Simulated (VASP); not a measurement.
# I (Fm-3m) in VASP: single point with LDA

Aim: the single point of I with LDA.

All numbers are computed with VASP 6.6.1; they aren't measurements. Logs are shortened: lines on timing, memory, paths and dates and some standing lists are left out, and cuts for length are marked.

### 1 The cell of the first run

Symmetry: Fm-3m, No. 225, cubic system. Conventional cell: a = 4.984 Å, b = 4.984 Å, c = 4.984 Å, α = 90.00°, β = 90.00°, γ = 90.00°. I (site symmetry m-3m) has 12 I at 3.52 Å within 4.6 Å.

### 2 Single point, LDA

Contents of INCAR:

```
ALGO = Normal
EDIFF = 1E-6
ENCUT = 500
GGA = CA
GGA_COMPAT = F
ISIF = 2
ISMEAR = -1
LASPH = T
LCHARG = F
LREAL = F
LWAVE = F
NBANDS = 10
NELM = 120
PREC = Accurate
SIGMA = 0.05
```

Contents of KPOINTS:

```
k-points
0
Gamma
  13 13 13
```

Contents of POSCAR:

```
I
1.0
    0.0000000000      2.4918709371      2.4918709371
    2.4918709371      0.0000000000      2.4918709371
    2.4918709371      2.4918709371      0.0000000000
I
1
Direct
    0.0000000000      0.0000000000      0.0000000000
```

Potentials or basis: VASP PAW LDA potentials, release 64 (I).

Command:

```
> cat potpaw_LDA.64/I/POTCAR > POTCAR
> mpirun -np 1 vasp_std > vasp.out
```

OUTCAR:

```text
EDIFF = 1E-6
   ENCUT = 500
   GGA = CA
   ISIF = 2
   ISMEAR = -1
   LASPH = T
   LREAL = F
   NELM = 120
   PREC = Accurate

 ion  position               nearest neighbor table
   1  0.000  0.000  0.000-

  LATTYP: Found a face centered cubic cell.
 ALAT       =     4.9837418742

  Lattice vectors:

 A1 = (   0.0000000000,   2.4918709371,   2.4918709371)
 A2 = (   2.4918709371,   0.0000000000,   2.4918709371)
 A3 = (   2.4918709371,   2.4918709371,   0.0000000000)

Analysis of symmetry for initial positions (statically):
=====================================================================
 Subroutine PRICEL returns:
 Original cell was already a primitive cell.

 Routine SETGRP: Setting up the symmetry group for a
 face centered cubic supercell.

 Subroutine GETGRP returns: Found 48 space group operations
 (whereof 48 operations were pure point group operations)
 out of a pool of 48 trial point group operations.

The static configuration has the point symmetry O_h .

Analysis of symmetry for dynamics (positions and initial velocities):
=====================================================================
 Subroutine PRICEL returns:
 Original cell was already a primitive cell.

 Routine SETGRP: Setting up the symmetry group for a
 face centered cubic supercell.

 Subroutine GETGRP returns: Found 48 space group operations
 (whereof 48 operations were pure point group operations)
 out of a pool of 48 trial point group operations.

The dynamic configuration has the point symmetry O_h .

 Subroutine INISYM returns: Found 48 space group operations
 (whereof 48 operations are pure point group operations),
 and found     1 'primitive' translations

----------------------------------------------------------------------------------------

                                     Primitive cell

  volume of cell :      30.9462

  direct lattice vectors                    reciprocal lattice vectors
     0.000000000  2.491870937  2.491870937    -0.200652447  0.200652447  0.200652447
     2.491870937  0.000000000  2.491870937     0.200652447 -0.200652447  0.200652447
     2.491870937  2.491870937  0.000000000     0.200652447  0.200652447 -0.200652447

  length of vectors
     3.524037675  3.524037675  3.524037675     0.347540232  0.347540232  0.347540232

  position of ions in fractional coordinates (direct lattice)
     0.000000000  0.000000000  0.000000000

  ion indices of the primitive-cell ions
   primitive index   ion index
                 1           1

----------------------------------------------------------------------------------------

 KPOINTS: k-points

Automatic generation of k-mesh.
 Grid dimensions read from file:
 generate k-points for:   13   13   13

 Generating k-lattice:

  Cartesian coordinates                     Fractional coordinates (reciprocal lattice)
    -0.015434804  0.015434804  0.015434804     0.076923077  0.000000000  0.000000000
     0.015434804 -0.015434804  0.015434804     0.000000000  0.076923077  0.000000000
     0.015434804  0.015434804 -0.015434804     0.000000000  0.000000000  0.076923077

  Length of vectors
     0.026733864  0.026733864  0.026733864

  Shift w.r.t. Gamma in fractional coordinates (k-lattice)
     0.000000000  0.000000000  0.000000000

 Subroutine IBZKPT returns following result:
 ===========================================

 Found     84 irreducible k-points:

 Following reciprocal coordinates:
            Coordinates               Weight
  0.000000  0.000000  0.000000      1.000000
  0.076923  0.000000  0.000000      8.000000
  0.153846  0.000000  0.000000      8.000000
  0.230769  0.000000  0.000000      8.000000
  0.307692  0.000000  0.000000      8.000000
  0.384615  0.000000  0.000000      8.000000
[... 16 lines left out ...]
  0.384615  0.153846  0.000000     24.000000
  0.461538  0.153846  0.000000     24.000000
 [... further k-points ...]
   k-points           NKPTS =     84   k-points in BZ     NKDIM =     84   number of bands    NBANDS=     10
   number of dos      NEDOS =    301   number of ions     NIONS =      1
   total plane-waves  NPLWV =  21952
   dimension x,y,z NGX =    28 NGY =   28 NGZ =   28
   dimension x,y,z NGXF=    56 NGYF=   56 NGZF=   56
   ions per type =               1
   NGX,Y,Z   is equivalent  to a cutoff of  13.21, 13.21, 13.21 a.u.
   NGXF,Y,Z  is equivalent  to a cutoff of  26.42, 26.42, 26.42 a.u.
 SYSTEM =  unknown system
   PREC   = accura    normal or accurate (medium, high low for compatibility)
   ISTART =      0    job   : 0-new  1-cont  2-samecut
   ICHARG =      2    charge: 1-file 2-atom 10-const
   ISPIN  =      1    spin polarized calculation?
   LNONCOLLINEAR =      F non collinear calculations
   LSORBIT =      F    spin-orbit coupling
   LASPH  =      T    aspherical Exc in radial PAW
   ENCUT  =  500.0 eV  36.75 Ry    6.06 a.u.   6.43  6.43  6.43*2*pi/ulx,y,z
   NELM   =    120;   NELMIN=  2; NELMDL= -5     # of ELM steps
   EDIFF  = 0.1E-05   stopping-criterion for ELM
   LREAL  =      F    real-space projection
   EDIFFG = 0.1E-04   stopping-criterion for IOM
   NSW    =      0    number of steps for IOM
   IBRION =     -1    ionic relax: 0-MD 1-quasi-New 2-CG
   NFREE  =      0    steps in history (QN), initial steepest desc. (CG)
   ISIF   =      2    stress and relaxation
   ISYM   =      2    0-nonsym 1-usesym 2-fastsym
   POTIM  = 0.5000    time-step for ionic-motion
   TEBEG  =    0.0;   TEEND  =   0.0 temperature during run
   PSTRESS=    0.0 pullay stress
   NELECT =       7.0000    total number of electrons
   NUPDOWN=      -1.0000    fix difference up-down
   EMIN   =  10.00;   EMAX   =-10.00  energy-range for DOS
   EFERMI =   0.00;   METHOD = LEGACY
   ISMEAR =    -1;   SIGMA  =   0.05  broadening in eV -4-tet -1-fermi 0-gaus
   EFERMI_NEDOS =   21; number of points for ismear=-14 and -15
   IALGO  =     38    algorithm
   IMIX   =      4    mixing-type and parameters
     AMIX     =   0.40;   BMIX     =  1.00
     AMIX_MAG =   1.60;   BMIX_MAG =  1.00
  volume/ion in A,a.u.               =      30.95       208.83
  Fermi-wavevector in a.u.,A,eV,Ry     =   0.997483  1.884969 13.537408  0.994971
  Thomas-Fermi vector in A             =   2.129642
   LORBIT       =      0    0 simple, 1 ext, 2 COOP (PROOUT), +10 PAW based schemes
   GGA     = CA    functional components
   LHFCALC =     F    Hartree Fock is set to
   AEXX    =    0.0000 exact exchange contribution
   IVDW    =     0    specifies the selected vdW correction
   LEPSILON=     F    determine dielectric tensor
   LRPA    =     F    only Hartree local field effects (RPA)
 non-spin polarized calculation
  energy-cutoff  :      500.00
  volume of cell :       30.95
 maximum number of plane-waves:       801
 NGX is ok and might be reduce to    28

 number of electron       7.0000000 magnetization

 Free energy of the ion-electron system (eV)
  ---------------------------------------------------
  ext. energy  EPLUGINS =         0.00000000
  ---------------------------------------------------
  free energy    TOTEN  =        -1.69883845 eV

  energy without entropy =       -1.68902831  energy(sigma->0) =       -1.69393338

 E-fermi :   5.9796     XC(G=0):  -9.9154

 val. band max:        5.9469781256   @ k =   0.3077   0.1538   0.0000
 cond. band min:       6.0085910941   @ k =   0.4615   0.0769   0.0000
 fundamental gap:      0.0616129684
 Fermi energy:         5.9795600399

 k-point     1 :       0.0000    0.0000    0.0000
  band No.  band energies     occupation
      1      -8.3120      2.00000
      2       7.2566      0.00000
      3       7.2566      0.00000
      4       7.2566      0.00000
      5      13.7763      0.00000
      6      15.6105      0.00000
      7      15.6105      0.00000
      8      15.6105      0.00000
      9      17.4385      0.00000
     10      19.8388      0.00000

 k-point     2 :       0.0769    0.0000    0.0000
  band No.  band energies     occupation
      1      -8.2335      2.00000
      2       6.6628      0.00000
      3       7.1931      0.00000
      4       7.1931      0.00000
      5      14.1265      0.00000
      6      15.2355      0.00000
      7      15.7588      0.00000
      8      15.7588      0.00000
      9      18.3434      0.00000
     10      19.1297      0.00000

 k-point     3 :       0.1538    0.0000    0.0000
  band No.  band energies     occupation
      1      -8.0042      2.00000
      2       5.3214      2.00000
      3       7.0266      0.00000
      4       7.0266      0.00000
      5      13.8867      0.00000
      6      15.9477      0.00000
      7      16.0534      0.00000
      8      16.0534      0.00000
      9      18.3936      0.00000
     10      18.3936      0.00000

 k-point     4 :       0.2308    0.0000    0.0000
  band No.  band energies     occupation
      1      -7.6447      2.00000
      2       3.7910      2.00000
      3       6.8121      0.00000
      4       6.8121      0.00000
      5      13.3249      0.00000
      6      16.0044      0.00000
      7      16.0044      0.00000
      8      17.3233      0.00000
      9      18.5066      0.00000
     10      18.5078      0.00000
[... 222 lines left out ...]
 k-point    22 :       0.3077    0.1538    0.0000
  band No.  band energies     occupation
      1      -7.2535      2.00000
      2       3.2928      2.00000
      3       5.9263      1.48736
      4       5.9470      1.31476
      5      13.0840      0.00000
      6      14.3536      0.00000
      7      16.3797      0.00000
      8      17.3426      0.00000
      9      20.2730      0.00000
     10      20.7700      0.00000

 k-point    23 :       0.3846    0.1538    0.0000
  band No.  band energies     occupation
      1      -6.8190      2.00000
      2       2.1037      2.00000
      3       5.5282      1.99976
      4       5.8228      1.91663
      5      12.8416      0.00000
      6      14.6330      0.00000
      7      16.7003      0.00000
      8      16.8547      0.00000
      9      20.0606      0.00000
     10      21.9842      0.00000

 k-point    24 :       0.4615    0.1538    0.0000
  band No.  band energies     occupation
      1      -6.4333      2.00000
      2       1.2148      2.00000
      3       5.1529      2.00000
      4       5.8203      1.92061
      5      12.7377      0.00000
      6      14.6525      0.00000
      7      16.3734      0.00000
      8      17.7879      0.00000
      9      19.7497      0.00000
     10      23.2483      0.00000

 [... further k-points ...]

------------------------ aborting loop because EDIFF is reached ----------------------------------------

  FORCE on cell =-STRESS in cart. coord.  units (eV):
  Direction    XX          YY          ZZ          XY          YZ          ZX
  --------------------------------------------------------------------------------------
  -------------------------------------------------------------------------------------
  Total       -0.0097881     -0.0097881     -0.0097881     -0.0000000      0.0000000      0.0000000
  in kB       -0.5067626     -0.5067626     -0.5067626     -0.0000000      0.0000000      0.0000000
  external PRESSURE =      -0.5067626 kB  Pullay stress =       0.0000000 kB

 VOLUME and BASIS-vectors are now :
 -----------------------------------------------------------------------------
  energy-cutoff  :      500.00
  volume of cell :       30.95
      direct lattice vectors                 reciprocal lattice vectors
     0.000000000  2.491870937  2.491870937    -0.200652447  0.200652447  0.200652447
     2.491870937  0.000000000  2.491870937     0.200652447 -0.200652447  0.200652447
     2.491870937  2.491870937  0.000000000     0.200652447  0.200652447 -0.200652447

 POSITION                                       TOTAL-FORCE (eV/Angst)
 -----------------------------------------------------------------------------------
      0.00000      0.00000      0.00000         0.000000      0.000000     -0.000000
 -----------------------------------------------------------------------------------
    total drift:                                0.000000      0.000000      0.000000

  FREE ENERGIE OF THE ION-ELECTRON SYSTEM (eV)
  ---------------------------------------------------
  free  energy   TOTEN  =        -1.6988384486 eV

  energy  without entropy=       -1.6890283107  energy(sigma->0) =       -1.69393338
```

It took 18 s on 1 thread of Intel Xeon (Emerald Rapids), shared host; peak memory 0.15 GiB.

What came out:

```yaml
Free_energy: -1.6988 eV
Pressure: -0.1 GPa
Band_gap_on_the_k_mesh: zero (an odd number of electrons rules out a gap without spin polarisation)
```

Levels at points of the mesh, in eV from the Fermi level:
```csv
k point,band 1,band 2,band 3,band 4,band 5,band 6,band 7,band 8,band 9
"(0.00, 0.00, 0.00)",-14.29,1.28,1.28,1.28,7.80,9.63,9.63,9.63,11.46
```

Caveat: spin-orbit coupling is left out, which moves the levels of the heavy elements; an odd number of electrons without spin polarisation forces a metal; a magnetic or distorted state may lie lower.

The gap in the log of VASP goes by the Fermi energy; the results here count the filled bands.